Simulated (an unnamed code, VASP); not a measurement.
**Two plane-wave programs on Cs4H**

```
Cs H
1.0
     0.00000    6.97962    6.97962
     6.97962    0.00000    6.97962
     6.97962    6.97962    0.00000
Cs H
4 1
Direct
  0.62609 0.12174 0.62609
  0.62609 0.62609 0.62609
  0.12174 0.62609 0.62609
  0.62609 0.62609 0.12174
  0.00000 0.00000 0.00000
```

Alike in both runs: functional PBE; k mesh 6 × 6 × 6; occupations gaussian, width 0.1 eV; no spin polarisation.

The unnamed code relaxed the structure, and its values are those at the end. VASP's run is a single point on that final structure, the one shown.

|  | VASP | unnamed code |
| --- | --- | --- |
| version | VASP 6.6.1 | unnamed code |
| potentials or method | VASP PAW PBE potentials, release 64 (Cs_sv, H) | scalar-relativistic, plane waves, PAW |
| plane-wave cutoff (eV) | 520 | 420 |
| valence electrons in the cell | 37 | 37 |

|  | VASP | unnamed code | unnamed code less VASP |
| --- | --- | --- | --- |
| gap on the k mesh at the Fermi level (eV) | none | none | - |
| pressure (GPa) | 0.0 | 0.0 | +0.01 |

A gap of «none» marks a metal or a gap that the smearing closes. With one functional, cell and mesh, what is left measures potentials, basis and numerics.

Neither program's run includes spin-orbit coupling.

Run times:

- unnamed code: 100 s of wall time on 1 thread of an AMD EPYC 7B13 (Zen 3), started by `dft run input.yaml --threads 1 --pin off --max-ram 2560MiB --backend cpu --events-out ev --progress --plain --runs-dir out`.

Each run was timed once on a shared host, so it is rough. The unnamed code's time covers its whole relaxation, of 6 steps. The unnamed code was a development build.
